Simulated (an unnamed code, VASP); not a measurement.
**TiC3 in VASP and in the unnamed code**

```
Ti C
1.0
     0.00000    3.32708    3.32708
     3.32708    0.00000    3.32708
     3.32708    3.32708    0.00000
Ti C
2 6
Direct
  0.00000 0.00000 0.00000
  0.25000 0.25000 0.25000
  0.67730 0.32270 0.32270
  0.32270 0.67730 0.67730
  0.32270 0.67730 0.32270
  0.67730 0.32270 0.67730
  0.32270 0.32270 0.67730
  0.67730 0.67730 0.32270
```

Alike in both runs: functional PBE; k mesh 4 × 4 × 4; occupations gaussian, width 0.2 eV; no spin polarisation.

The unnamed code relaxed the structure, and its values are those at the end. VASP's run is a single point on that final structure, the one shown.

|  | VASP | unnamed code |
| --- | --- | --- |
| version | VASP 6.6.1 | unnamed code |
| potentials or method | VASP PAW PBE potentials, release 64 (Ti_sv, C) | scalar-relativistic, plane waves, PAW |
| plane-wave cutoff (eV) | 600 | 420 |
| valence electrons in the cell | 48 | 48 |

|  | VASP | unnamed code | unnamed code less VASP |
| --- | --- | --- | --- |
| gap on the k mesh at the Fermi level (eV) | none | none | - |
| pressure (GPa) | -0.3 | -0.5 | -0.18 |
| rms of the force components (eV/Å) | 0.034 | 0.010 | -0.0245 |

A gap of «none» marks a metal or a gap that the smearing closes.

The k mesh is coarse, so the values compare programs but aren't converged.

How long it took:

|  | VASP | unnamed code |
| --- | --- | --- |
| wall time | not given | 7.3 s |
| run on | 1 core | 1 thread |
| processor | Intel Xeon 8259CL | AMD EPYC 9R45 (Zen 5) |
| launch command | `mpirun -np 1 vasp_std > vasp.out` | `dft run input.yaml --threads 1 --pin off --max-ram 2560MiB --backend cpu --events-out ev --progress --plain --runs-dir out` |

Each time is that of a single run on a shared host, so it is rough. The unnamed code's time covers its whole relaxation, of 7 steps. The unnamed code was a development build. These times show the scale of the cost.
